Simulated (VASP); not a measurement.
Mg2O3:

```xyz
10
Lattice="4.8293 0.0000 0.0000 -2.4146 1.3941 4.3944 2.4146 -4.1823 0.0000" Properties=species:S:1:pos:R:3 pbc="T T T"
Mg    2.4146   -1.3941    0.2482
Mg    0.0000    0.0000    1.9490
Mg    2.4146   -1.3941    4.1462
Mg    4.8293   -2.7882    2.4454
O     1.4810    0.0000    3.2958
O     1.6741   -2.8997    3.2958
O     4.0887   -1.2826    3.2958
O     3.3482   -2.7882    1.0986
O     3.1552    0.1115    1.0986
O     0.7405   -1.5056    1.0986
```

Base run:

| Quantity | Value |
| --- | --- |
| Program | VASP 6.6.1 |
| Functional | PBE |
| Potentials or basis | VASP PAW PBE potentials, release 64 (Mg, O) |
| Cutoff | 600 eV |
| k mesh | 5 × 5 × 5 |
| Occupations | fermi-dirac, width 0.1 eV |
| Spin | no spin polarisation |

Its results: band gap on the k mesh zero (bands 22 and 23 overlap by 0.60 eV); pressure 39.4 GPa; largest force 0.370 eV/Å.

Q: The run is repeated on the same cell with these changes: dispersion from none to D3(BJ). What comes out?

A: Band gap on the k mesh zero (bands 22 and 23 overlap by 0.60 eV); pressure 34.8 GPa; largest force 0.369 eV/Å.

Dispersion adds attraction, which lowers the pressure at fixed volume and, as a term added to the energy, leaves the levels alone.

Caveats: semilocal functionals underestimate gaps, and a narrow one can read as zero; the stress differs along the axes, from 35 to 41 GPa (at least some runs); the stress differs along the axes, from 31 to 37 GPa (at least some runs).

Wall times with 10 atoms in the input: PBE+D3(BJ) single point, 86 s on one MPI rank of Intel Xeon (Emerald Rapids); PBE single point, 98 s on one MPI rank of Intel Xeon 8481C. Launch command: `mpirun -np 1 vasp_std > vasp.out`. The times give a sense of scale, and aren't a controlled comparison. The hosts were shared, so the times are rough.
